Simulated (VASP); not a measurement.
# SnCl3 (Pm-3m) in VASP: notebook

Runs on SnCl3. Level: PBE. Tasks: single point.

Everything below comes from runs of VASP 6.6.1. Logs are shortened: lines on timing, memory, paths and dates and some standing lists are left out, and cuts for length are marked.

## (1) The cell of the first run

It takes space group Pm-3m (No. 221, cubic). Conventional cell: a = 4.658 Å, b = 4.658 Å, c = 4.658 Å, α = 90.00°, β = 90.00°, γ = 90.00°. Sn (site symmetry m-3m) has 12 Cl at 3.29 Å within 4.3 Å. Within 4.3 Å of Cl (site symmetry 4/mmm) lie 4 Sn at 3.29 Å and 8 Cl at 3.29 Å.

## (2) Single point, PBE

Contents of INCAR:

```
PREC = Accurate
ENCUT = 520
EDIFF = 1E-7
ISMEAR = 0
SIGMA = 0.1
LREAL = False
LASPH = True
NELM = 60
ALGO = Normal
ISIF = 2
LWAVE = False
LCHARG = False
GGA = PE
NBANDS = 26
```

Contents of KPOINTS:

```
Automatic mesh
0
Gamma
  4 4 4
```

Contents of POSCAR:

```
SnCl3
1.0
    4.6580926146      0.0000000000      0.0000000000
    0.0000000000      4.6580926146      0.0000000000
    0.0000000000      0.0000000000      4.6580926146
Sn Cl
1 3
Direct
    0.0000000000      0.0000000000      0.0000000000
    0.0000000000      0.5000000000      0.5000000000
    0.5000000000      0.0000000000      0.5000000000
    0.5000000000      0.5000000000      0.0000000000
```

Potentials or basis: VASP PAW PBE potentials, release 64 (Sn_d, Cl).

On the command line:

```bash
$ cat potpaw_PBE.64/Sn_d/POTCAR potpaw_PBE.64/Cl/POTCAR > POTCAR
$ mpirun -np 1 vasp_std > vasp.out
```

OUTCAR:

```text
PREC = Accurate
   ENCUT = 520
   EDIFF = 1E-7
   ISMEAR = 0
   LREAL = False
   LASPH = True
   NELM = 60
   ISIF = 2
   GGA = PE

 ion  position               nearest neighbor table
   1  0.000  0.000  0.000-
   2  0.000  0.500  0.500-
   3  0.500  0.000  0.500-
   4  0.500  0.500  0.000-

  LATTYP: Found a simple cubic cell.
 ALAT       =     4.6580926146

  Lattice vectors:

 A1 = (   4.6580926146,   0.0000000000,   0.0000000000)
 A2 = (   0.0000000000,   4.6580926146,   0.0000000000)
 A3 = (   0.0000000000,   0.0000000000,   4.6580926146)

Analysis of symmetry for initial positions (statically):
=====================================================================
 Subroutine PRICEL returns:
 Original cell was already a primitive cell.

 Routine SETGRP: Setting up the symmetry group for a
 simple cubic supercell.

 Subroutine GETGRP returns: Found 48 space group operations
 (whereof 48 operations were pure point group operations)
 out of a pool of 48 trial point group operations.

The static configuration has the point symmetry O_h .

Analysis of symmetry for dynamics (positions and initial velocities):
=====================================================================
 Subroutine PRICEL returns:
 Original cell was already a primitive cell.

 Routine SETGRP: Setting up the symmetry group for a
 simple cubic supercell.

 Subroutine GETGRP returns: Found 48 space group operations
 (whereof 48 operations were pure point group operations)
 out of a pool of 48 trial point group operations.

The dynamic configuration has the point symmetry O_h .

 Subroutine INISYM returns: Found 48 space group operations
 (whereof 48 operations are pure point group operations),
 and found     1 'primitive' translations

----------------------------------------------------------------------------------------

                                     Primitive cell

  volume of cell :     101.0705

  direct lattice vectors                    reciprocal lattice vectors
     4.658092615  0.000000000  0.000000000     0.214680145  0.000000000  0.000000000
     0.000000000  4.658092615  0.000000000     0.000000000  0.214680145  0.000000000
     0.000000000  0.000000000  4.658092615     0.000000000  0.000000000  0.214680145

  length of vectors
     4.658092615  4.658092615  4.658092615     0.214680145  0.214680145  0.214680145

  position of ions in fractional coordinates (direct lattice)
     0.000000000  0.000000000  0.000000000
     0.000000000  0.500000000  0.500000000
     0.500000000  0.000000000  0.500000000
     0.500000000  0.500000000  0.000000000

  ion indices of the primitive-cell ions
   primitive index   ion index
                 1           1
                 2           2
                 3           3
                 4           4

----------------------------------------------------------------------------------------

 KPOINTS: Automatic mesh

Automatic generation of k-mesh.
 Grid dimensions read from file:
 generate k-points for:    4    4    4

 Generating k-lattice:

  Cartesian coordinates                     Fractional coordinates (reciprocal lattice)
     0.053670036  0.000000000  0.000000000     0.250000000  0.000000000  0.000000000
     0.000000000  0.053670036  0.000000000     0.000000000  0.250000000  0.000000000
     0.000000000  0.000000000  0.053670036     0.000000000  0.000000000  0.250000000

  Length of vectors
     0.053670036  0.053670036  0.053670036

  Shift w.r.t. Gamma in fractional coordinates (k-lattice)
     0.000000000  0.000000000  0.000000000

 Subroutine IBZKPT returns following result:
 ===========================================

 Found     10 irreducible k-points:

 Following reciprocal coordinates:
            Coordinates               Weight
  0.000000  0.000000  0.000000      1.000000
  0.250000  0.000000  0.000000      6.000000
  0.500000  0.000000  0.000000      3.000000
  0.250000  0.250000  0.000000     12.000000
  0.500000  0.250000  0.000000     12.000000
  0.500000  0.500000  0.000000      3.000000
  0.250000  0.250000  0.250000      8.000000
  0.500000  0.250000  0.250000     12.000000
  0.500000  0.500000  0.250000      6.000000
  0.500000  0.500000  0.500000      1.000000
   k-points           NKPTS =     10   k-points in BZ     NKDIM =     10   number of bands    NBANDS=     26
   number of dos      NEDOS =    301   number of ions     NIONS =      4
   total plane-waves  NPLWV =  46656
   dimension x,y,z NGX =    36 NGY =   36 NGZ =   36
   dimension x,y,z NGXF=    72 NGYF=   72 NGZF=   72
   ions per type =               1   3
   NGX,Y,Z   is equivalent  to a cutoff of  12.85, 12.85, 12.85 a.u.
   NGXF,Y,Z  is equivalent  to a cutoff of  25.70, 25.70, 25.70 a.u.
 SYSTEM =  unknown system
   PREC   = accura    normal or accurate (medium, high low for compatibility)
   ISTART =      0    job   : 0-new  1-cont  2-samecut
   ICHARG =      2    charge: 1-file 2-atom 10-const
   ISPIN  =      1    spin polarized calculation?
   LNONCOLLINEAR =      F non collinear calculations
   LSORBIT =      F    spin-orbit coupling
   LASPH  =      T    aspherical Exc in radial PAW
   ENCUT  =  520.0 eV  38.22 Ry    6.18 a.u.   8.66  8.66  8.66*2*pi/ulx,y,z
   NELM   =     60;   NELMIN=  2; NELMDL= -5     # of ELM steps
   EDIFF  = 0.1E-06   stopping-criterion for ELM
   LREAL  =      F    real-space projection
   EDIFFG = 0.1E-05   stopping-criterion for IOM
   NSW    =      0    number of steps for IOM
   IBRION =     -1    ionic relax: 0-MD 1-quasi-New 2-CG
   NFREE  =      0    steps in history (QN), initial steepest desc. (CG)
   ISIF   =      2    stress and relaxation
   ISYM   =      2    0-nonsym 1-usesym 2-fastsym
   POTIM  = 0.5000    time-step for ionic-motion
   TEBEG  =    0.0;   TEEND  =   0.0 temperature during run
   PSTRESS=    0.0 pullay stress
   NELECT =      35.0000    total number of electrons
   NUPDOWN=      -1.0000    fix difference up-down
   EMIN   =  10.00;   EMAX   =-10.00  energy-range for DOS
   EFERMI =   0.00;   METHOD = LEGACY
   ISMEAR =     0;   SIGMA  =   0.10  broadening in eV -4-tet -1-fermi 0-gaus
   EFERMI_NEDOS =   21; number of points for ismear=-14 and -15
   IALGO  =     38    algorithm
   IMIX   =      4    mixing-type and parameters
     AMIX     =   0.40;   BMIX     =  1.00
     AMIX_MAG =   1.60;   BMIX_MAG =  1.00
  volume/ion in A,a.u.               =      25.27       170.51
  Fermi-wavevector in a.u.,A,eV,Ry     =   1.149625  2.172476 17.981960  1.321637
  Thomas-Fermi vector in A             =   2.286293
   LORBIT       =      0    0 simple, 1 ext, 2 COOP (PROOUT), +10 PAW based schemes
   GGA     = PE    functional components
   LHFCALC =     F    Hartree Fock is set to
   AEXX    =    0.0000 exact exchange contribution
   IVDW    =     0    specifies the selected vdW correction
   LEPSILON=     F    determine dielectric tensor
   LRPA    =     F    only Hartree local field effects (RPA)
 non-spin polarized calculation
 Gauss-broadening in eV      SIGMA  =   0.10
  energy-cutoff  :      520.00
  volume of cell :      101.07
 maximum number of plane-waves:      2800
 NGX is ok and might be reduce to    36

 number of electron      34.9999989 magnetization

 Free energy of the ion-electron system (eV)
  ---------------------------------------------------
  ext. energy  EPLUGINS =         0.00000000
  ---------------------------------------------------
  free energy    TOTEN  =       -10.45492157 eV

  energy without entropy =      -10.40250080  energy(sigma->0) =      -10.42871119

 E-fermi :   2.3640     XC(G=0):  -9.1848

 val. band max:        2.3632313540   @ k =   0.2500   0.2500   0.2500
 cond. band min:       2.5618504853   @ k =   0.5000   0.5000   0.0000
 fundamental gap:      0.1986191313
 Fermi energy:         2.3640033970

 k-point     1 :       0.0000    0.0000    0.0000
  band No.  band energies     occupation
      1     -18.8474      2.00000
      2     -18.8474      2.00000
      3     -18.8378      2.00000
      4     -18.8378      2.00000
      5     -18.8378      2.00000
      6     -11.8198      2.00000
[... 18 lines left out ...]
     25      11.1842      0.00000
     26      11.1842      0.00000

 k-point     2 :       0.2500    0.0000    0.0000
  band No.  band energies     occupation
      1     -18.8470      2.00000
      2     -18.8453      2.00000
      3     -18.8385      2.00000
      4     -18.8385      2.00000
      5     -18.8378      2.00000
      6     -11.6557      2.00000
[... 18 lines left out ...]
     25      11.7165      0.00000
     26      12.6026      0.00000

 k-point     3 :       0.5000    0.0000    0.0000
  band No.  band energies     occupation
      1     -18.8466      2.00000
      2     -18.8433      2.00000
      3     -18.8391      2.00000
      4     -18.8391      2.00000
      5     -18.8377      2.00000
      6     -11.3646      2.00000
[... 18 lines left out ...]
     25      12.7850      0.00000
     26      12.9043      0.00000

 k-point     4 :       0.2500    0.2500    0.0000
  band No.  band energies     occupation
      1     -18.8459      2.00000
      2     -18.8441      2.00000
      3     -18.8395      2.00000
      4     -18.8384      2.00000
      5     -18.8384      2.00000
      6     -11.5060      2.00000
[... 18 lines left out ...]
     25      12.5820      0.00000
     26      13.0443      0.00000
[... 90 lines left out ...]
      1     -18.8436      2.00000
      2     -18.8419      2.00000
      3     -18.8404      2.00000
      4     -18.8404      2.00000
      5     -18.8393      2.00000
      6     -11.1325      2.00000
[... 18 lines left out ...]
     25      13.0316      0.00000
     26      13.4589      0.00000

 k-point     9 :       0.5000    0.5000    0.2500
  band No.  band energies     occupation
      1     -18.8426      2.00000
      2     -18.8417      2.00000
      3     -18.8407      2.00000
      4     -18.8403      2.00000
      5     -18.8403      2.00000
      6     -10.9034      2.00000
[... 18 lines left out ...]
     25      13.9546      0.00000
     26      14.1101      0.00000

 k-point    10 :       0.5000    0.5000    0.5000
  band No.  band energies     occupation
      1     -18.8417      2.00000
      2     -18.8417      2.00000
      3     -18.8417      2.00000
      4     -18.8407      2.00000
      5     -18.8407      2.00000
      6     -10.8747      2.00000
[... 18 lines left out ...]
     25      14.7969      0.00000
     26      14.8752      0.00000

------------------------ aborting loop because EDIFF is reached ----------------------------------------

  FORCE on cell =-STRESS in cart. coord.  units (eV):
  Direction    XX          YY          ZZ          XY          YZ          ZX
  --------------------------------------------------------------------------------------
  -------------------------------------------------------------------------------------
  Total       -1.4612510     -1.4612510     -1.4612510     -0.0000000      0.0000000     -0.0000000
  in kB      -23.1638663    -23.1638663    -23.1638663     -0.0000000      0.0000000     -0.0000000
  external PRESSURE =     -23.1638663 kB  Pullay stress =       0.0000000 kB

 VOLUME and BASIS-vectors are now :
 -----------------------------------------------------------------------------
  energy-cutoff  :      520.00
  volume of cell :      101.07
      direct lattice vectors                 reciprocal lattice vectors
     4.658092615  0.000000000  0.000000000     0.214680145  0.000000000  0.000000000
     0.000000000  4.658092615  0.000000000     0.000000000  0.214680145  0.000000000
     0.000000000  0.000000000  4.658092615     0.000000000  0.000000000  0.214680145

 POSITION                                       TOTAL-FORCE (eV/Angst)
 -----------------------------------------------------------------------------------
      0.00000      0.00000      0.00000         0.000000      0.000000      0.000000
      0.00000      2.32905      2.32905         0.000000      0.000000      0.000000
      2.32905      0.00000      2.32905         0.000000      0.000000      0.000000
      2.32905      2.32905      0.00000         0.000000      0.000000      0.000000
 -----------------------------------------------------------------------------------
    total drift:                               -0.000000      0.000000      0.000000

  FREE ENERGIE OF THE ION-ELECTRON SYSTEM (eV)
  ---------------------------------------------------
  free  energy   TOTEN  =       -10.4549215744 eV

  energy  without entropy=      -10.4025007962  energy(sigma->0) =      -10.42871119
```

Wall time 46 s (1 thread of AMD EPYC 7R43 (Zen 3), shared host); peak memory 0.16 GiB.

Results:

```yaml
Free_energy: -10.4549 eV
Pressure: -2.3 GPa
Band_gap_on_the_k_mesh: zero (an odd number of electrons rules out a gap without spin polarisation)
```

Caveat: spin-orbit coupling is left out, which moves the levels of the heavy elements; an odd number of electrons without spin polarisation forces a metal; a magnetic or distorted state may lie lower.

## (3) Single point, PBE

This run uses another cell than the first one, of 23.54 Å³/atom.

Contents of INCAR:

```
SYSTEM = SnCl3
PREC     = Accurate       ! precision mode
ENCUT    = 520            ! plane-wave cutoff, eV
EDIFF    = 1E-6           ! SCF threshold, eV
ISMEAR   = 0              ! smearing method
SIGMA    = 0.1            ! smearing width, eV
LREAL    = .False.        ! projectors in reciprocal space
LASPH    = .True.         ! aspherical terms in the spheres
NELM     = 60             ! most SCF steps
ALGO     = Normal         ! electronic algorithm
ISIF     = 2              ! what is computed and relaxed
LWAVE    = .False.        ! write WAVECAR
LCHARG   = .False.        ! write CHGCAR
GGA      = PE             ! functional
NBANDS   = 26             ! bands
```

Contents of KPOINTS:

```
regular mesh
0
Gamma
  10 10 10
  0 0 0
```

Contents of POSCAR:

```
SnCl3
1.0
    4.5493187106      0.0000000000      0.0000000000
    0.0000000000      4.5493187106      0.0000000000
    0.0000000000      0.0000000000      4.5493187106
Sn Cl
1 3
Direct
    0.0000000000      0.0000000000      0.0000000000
    0.0000000000      0.5000000000      0.5000000000
    0.5000000000      0.0000000000      0.5000000000
    0.5000000000      0.5000000000      0.0000000000
```

Potentials or basis: VASP PAW PBE potentials, release 64 (Sn_d, Cl).

On the command line:

```bash
$ cat potpaw_PBE.64/Sn_d/POTCAR potpaw_PBE.64/Cl/POTCAR > POTCAR
$ mpirun -np 1 vasp_std > vasp.out
```

Run time: 2.3 min. Hardware: 1 thread of AMD EPYC 7R43 (Zen 3), shared host; peak memory 0.23 GiB.

It converged, with:

```yaml
Free_energy: -10.5201 eV
Pressure: -0.1 GPa
Band_gap_on_the_k_mesh: zero (an odd number of electrons rules out a gap without spin polarisation)
```

Levels at points of the mesh, in eV from the Fermi level:
```csv
k point,band 15,band 16,band 17,band 18,band 19,band 20,band 21,band 22
"(0.00, 0.00, 0.00)",-1.18,-0.09,-0.09,-0.09,5.08,5.08,5.08,6.86
"(0.50, 0.00, 0.00)",-1.42,-0.33,-0.24,-0.24,2.08,3.91,3.91,9.36
"(0.50, 0.50, 0.00)",-1.42,-1.29,-0.05,0.20,2.54,4.08,4.08,10.60
"(0.50, 0.50, 0.50)",-0.04,-0.04,0.24,0.24,5.20,5.20,5.20,9.18
```

Caveat: spin-orbit coupling is left out, which moves the levels of the heavy elements; an odd number of electrons without spin polarisation forces a metal; a magnetic or distorted state may lie lower.

The gap in the log of VASP goes by the Fermi energy; the results here count the filled bands.